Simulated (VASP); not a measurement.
Here is a VASP 6.6.1 calculation.

File INCAR:

```
SYSTEM = Mg3Zn2O5
ALGO = Normal
EDIFF = 1E-7
ENCUT = 520
GGA = PE
ISIF = 2
ISMEAR = 0
LASPH = .TRUE.
LCHARG = .FALSE.
LREAL = .FALSE.
LWAVE = .FALSE.
NBANDS = 41
NELM = 60
PREC = Accurate
SIGMA = 0.1
```

File KPOINTS:

```
k-points
0
G
  8 8 8
  0 0 0
```

Contents of POSCAR:

```
Mg3Zn2O5
1.0
   -1.5153645611      1.5153645611     10.7206203508
    1.5153645611     -1.5153645611     10.7206203508
    1.5153645611      1.5153645611    -10.7206203508
Mg Zn O
3 2 5
Direct
    0.5995578377      0.5995578377      0.0000000000
    0.0000000000      0.0000000000      0.0000000000
    0.4004421623      0.4004421623      0.0000000000
    0.8003084748      0.8003084748      0.0000000000
    0.1996915252      0.1996915252      0.0000000000
    0.5000000000      0.5000000000      0.0000000000
    0.9015714542      0.9015714542      0.0000000000
    0.3011547952      0.3011547952      0.0000000000
    0.6988452048      0.6988452048      0.0000000000
    0.0984285458      0.0984285458      0.0000000000
```

Potentials or basis: VASP PAW PBE potentials, release 64 (Mg, Zn, O).

Command:

```console
$ cat potpaw_PBE.64/Mg/POTCAR potpaw_PBE.64/Zn/POTCAR potpaw_PBE.64/O/POTCAR > POTCAR
$ mpirun -np 1 vasp_std > vasp.out
```

Question: Predict the band gap on the k mesh.

Answer: 2.04 eV (least direct gap 2.87 eV).

Question: What does it give for the pressure?

Answer: 0.0 GPa.

Forces in eV/Å, atoms in the order of the input:
```
Mg   0.000  0.000 -0.006
Mg   0.000  0.000  0.000
Mg   0.000  0.000  0.006
Zn   0.000  0.000  0.007
Zn   0.000  0.000 -0.007
O    0.000  0.000  0.000
O    0.000  0.000  0.037
O    0.000  0.000  0.039
O    0.000  0.000 -0.039
O    0.000  0.000 -0.037
```

A k mesh can miss the band edges.

Time and hardware: the PBE single point behind this (10 atoms in its input) took 32 min (wall time) on one MPI rank of Intel Xeon 6975P-C (Granite Rapids). The host was shared with other jobs.
